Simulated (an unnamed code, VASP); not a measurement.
Two plane-wave programs on Hg

File INCAR:

```
ALGO = Normal
EDIFF = 1E-6
ENCUT = 520
GGA = PE
ISIF = 2
ISMEAR = 0
IVDW = 12
LASPH = T
LCHARG = F
LREAL = F
LWAVE = F
NBANDS = 32
NELM = 100
PREC = Accurate
SIGMA = 0.15
```

Contents of KPOINTS:

```
k-points
0
Gamma
  18 18 6
```

The input POSCAR:

```
Hg
1.0
    3.1407073377      0.0000000000      0.0000000000
   -1.5703536689      2.7199323403      0.0000000000
    0.0000000000      0.0000000000     11.9567320292
Hg
4
Direct
    0.0000000000      0.0000000000      0.0000000000
    0.3333333333      0.6666666667      0.2500000000
    0.0000000000      0.0000000000      0.5000000000
    0.6666666667      0.3333333333      0.7500000000
```

Input for the unnamed code:

```yaml
crystal:
  lattice:
    - [3.1407073377, 0.0, 0.0]
    - [-1.5703536689, 2.7199323403, 0.0]
    - [0.0, 0.0, 11.9567320292]
  atoms:
    - { symbol: Hg, position: [0.0, 0.0, 0.0] }
    - { symbol: Hg, position: [0.3333333333, 0.6666666667, 0.25] }
    - { symbol: Hg, position: [0.0, 0.0, 0.5] }
    - { symbol: Hg, position: [0.6666666667, 0.3333333333, 0.75] }
basis:
  ecutwfc: 420
kpoints:
  mp_grid: { grid: [18, 18, 6] }
hamiltonian:
  xc: pbe
  dispersion: d3bj
scf:
  occupations: { method: gaussian, width: 0.15 }
output:
  forces: true
  stress: true
  eigenvalues: true
```

Alike in both runs: task single point; functional PBE; dispersion D3(BJ); k mesh 18 × 18 × 6; occupations gaussian, width 0.15 eV; no spin polarisation.

|  | VASP | unnamed code |
| --- | --- | --- |
| version | VASP 6.6.1 | unnamed code |
| potentials or method | VASP PAW PBE potentials, release 64 (Hg) | scalar-relativistic, plane waves, PAW |
| plane-wave cutoff (eV) | 520 | 420 |
| valence electrons in the cell | 48 | 80 |

VASP gave:

* gap on the k mesh at the Fermi level (eV): none
* pressure (GPa): 0.0
* traceless stress, the component that is largest in VASP (GPa): -1.76

Q: Which values does the unnamed code return?

A: gap on the k mesh at the Fermi level (eV): none; pressure (GPa): -0.2; traceless stress, the component that is largest in VASP (GPa): -1.62.

A gap of «none» marks a metal or a gap that the smearing closes. VASP's potentials hold 48 valence electrons a cell and the unnamed code's 80, so a difference there can come from the potentials and not from the codes.

Spin-orbit coupling is off throughout.
